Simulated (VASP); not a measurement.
Wanted: the native input for a VASP 6.6.1 run.

| Property | Result |
| --- | --- |
| Task | single point |
| Functional | PBE |
| Potentials or basis | VASP PAW PBE potentials, release 64 (Ta_pv, N) |
| Cutoff | 520 eV |
| k mesh | 18 × 18 × 16 |
| Occupations | fermi-dirac, width 0.05 eV |
| Spin | collinear spin |
| Starting moments | [2.0, 0.0] μB |
| Dipole correction | no |
| Further INCAR settings | ALGO = Normal; EDIFF = 1e-07; NBANDS = 19 |

The structure of TaN lies in POSCAR:

```
TaN
1.0
    2.9379988584      0.0000000000      0.0000000000
   -1.4689994292      2.5443816477      0.0000000000
    0.0000000000      0.0000000000      2.9694900000
Ta N
1 1
Direct
    0.3333333333      0.6666666667      0.5000000000
    0.0000000000      0.0000000000      0.0000000000
```

This cell differs from its parent crystal: z stretched by +3 %, then relaxed in part.

The input as run:

INCAR

```
PREC = Accurate
ENCUT = 520
EDIFF = 1E-7
ISMEAR = -1
SIGMA = 0.05
LREAL = F
LASPH = T
NELM = 150
ALGO = Normal
ISIF = 2
LWAVE = F
LCHARG = F
ISPIN = 2
MAGMOM = 2 0
LORBIT = 11
LMAXMIX = 4
GGA = PE
NBANDS = 19
```

KPOINTS

```
regular mesh
0
Gamma
  18 18 16
```

Potentials or basis: VASP PAW PBE potentials, release 64 (Ta_pv, N).

Launch:

```sh
$ cat potpaw_PBE.64/Ta_pv/POTCAR potpaw_PBE.64/N/POTCAR > POTCAR
$ mpirun -np 1 vasp_std > vasp.out
```

Results of the run:

```yaml
Pressure: -5.2 GPa
Band_gap_on_the_k_mesh: zero (filled and empty bands overlap)
Net_moment: 0.00 μB per cell
Valence_electrons_inside_the_program's_atomic_spheres: Ta 8.93; N 3.71
```

Caveat: the cell differs from its parent crystal (z stretched by +3 %, then relaxed in part); the stress differs along the axes, from -17 to 1 GPa; spin-orbit coupling is left out, which moves the levels of the heavy elements.

Wall time 5.8 min on 1 thread of Intel Xeon 8259CL, with other jobs on the host, peak memory 0.33 GiB.
